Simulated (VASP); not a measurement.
The system is I.

```xyz
1
Lattice="0.0000 2.3656 3.9098 2.1922 0.0000 3.9098 2.1922 2.3656 0.0000" Properties=species:S:1:pos:R:3 pbc="T T T"
I     0.0000    0.0000    0.0000
```

| Property | Result |
| --- | --- |
| Program | VASP 6.6.1 |
| Task | relaxation of cell and atoms |
| Functional | PBEsol |
| Dispersion | D3(BJ) |
| Potentials or basis | VASP PAW PBE potentials, release 64 (I) |
| Cutoff | 500 eV |
| k mesh | 11 × 11 × 11 |
| Occupations | gaussian, width 0.05 eV |
| Spin | no spin polarisation |

At the start: pressure -2.5 GPa; volume 40.55 Å³/atom.

Task: Where does the relaxation end?

Result: Over 11 steps the energy falls by 52.2 meV/atom and the volume is 34.06 Å³/atom (-16.0 %); space group Fmmm (No. 69, to 0.1 Å) before and after.

The path:
```tsv
step	energy change (eV)	largest force (eV/Å)	pressure (GPa)	volume (Å³)
1	0.0000	0.0000	-2.49	40.55
2	-0.0212	0.0000	0.71	36.96
3	-0.0244	0.0000	-0.27	37.84
4	-0.0331	0.0000	-0.24	36.99
5	-0.0509	0.0000	0.10	34.45
6	-0.0513	0.0000	0.38	33.52
7	-0.0517	0.0000	0.24	33.92
8	-0.0515	0.0000	-0.44	34.38
9	-0.0520	0.0000	-0.04	34.11
10	-0.0521	0.0000	-0.03	34.09
11	-0.0522	0.0000	-0.01	34.06
```

Final structure:
```yaml
crystal:
  lattice:
    - [0.00000, 2.29643, 3.45488]
    - [2.14647, 0.00000, 3.45488]
    - [2.14647, 2.29643, 0.00000]
  atoms:
    - { symbol: I, position: [0.00000, 0.00000, 0.00000] }
```

Caveat: the volume moved by over 15 % at a fixed basis, so the end points are rough; the PAW data sets were made with another functional, which shifts forces and pressure a little; an odd number of electrons without spin polarisation forces a metal; a magnetic or distorted state may lie lower.

Run time: the PBEsol+D3(BJ) cell relaxation behind this needed 8.6 min on one MPI rank of AMD EPYC 7R43 (Zen 3). Launch command: `mpirun -np 1 vasp_std > vasp.out`. The host was shared, so the time is rough.
